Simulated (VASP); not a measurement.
Set up this calculation in VASP 6.6.1, as the native input.

| Quantity | Value |
| --- | --- |
| Task | single point |
| Functional | PBE |
| Potentials or basis | VASP PAW PBE potentials, release 64 (Co, Pt, O) |
| Cutoff | 520 eV |
| k mesh | 18 × 18 × 18 |
| Occupations | gaussian, width 0.15 eV |
| Spin | no spin polarisation |
| Dipole correction | no |
| Further INCAR settings | ALGO = Normal; EDIFF = 1e-07; NBANDS = 24 |

The structure of CoPtO2 lies in POSCAR:

```
CoPtO2
1.0
    1.4702168280      0.8488300814      6.1399172004
   -1.4702168280      0.8488300814      6.1399172004
    0.0000000000     -1.6976601628      6.1399172004
Co Pt O
1 1 2
Direct
    0.5000000000      0.5000000000      0.5000000000
    0.0000000000      0.0000000000      0.0000000000
    0.8876528272      0.8876528272      0.8876528272
    0.1123471728      0.1123471728      0.1123471728
```

This cell differs from its parent crystal: strain +0.030 along x and y, +0.030 along z.

The input as run:

INCAR

```
  PREC = Accurate
  ENCUT = 520
  EDIFF = 1E-7
  ISMEAR = 0
  SIGMA = 0.15
  LREAL = F
  LASPH = T
  NELM = 100
  ALGO = Normal
  ISIF = 2
  LWAVE = F
  LCHARG = T
  GGA = PE
  LELF = T
  LVHAR = T
  NBANDS = 24
```

KPOINTS

```
Automatic mesh
0
Gamma
  18 18 18
```

Potentials or basis: VASP PAW PBE potentials, release 64 (Co, Pt, O).

Command:

```sh
$ cat potpaw_PBE.64/Co/POTCAR potpaw_PBE.64/Pt/POTCAR potpaw_PBE.64/O/POTCAR > POTCAR
$ mpirun -np 1 vasp_std > vasp.out
```

Results of the run:

| Property | Result |
| --- | --- |
| Pressure | -17.1 GPa |
| Largest force | 0.105 eV/Å |
| Band gap on the k mesh | zero (an odd number of electrons rules out a gap without spin polarisation) |

Caveat: the cell differs from its parent crystal (strain +0.030 along x and y, +0.030 along z); the cell stands under tension; spin-orbit coupling is left out, which moves the levels of the heavy elements; an odd number of electrons without spin polarisation forces a metal; a magnetic or distorted state may lie lower; the run has no spin polarisation; semilocal functionals often make such compounds metallic where correlation or magnetic order opens a gap, which also shifts bond lengths.

Run time: 24 min on 1 thread of Intel(R) Xeon(R) Platinum 8488C (Sapphire Rapids) (shared host), peak memory 0.86 GiB.
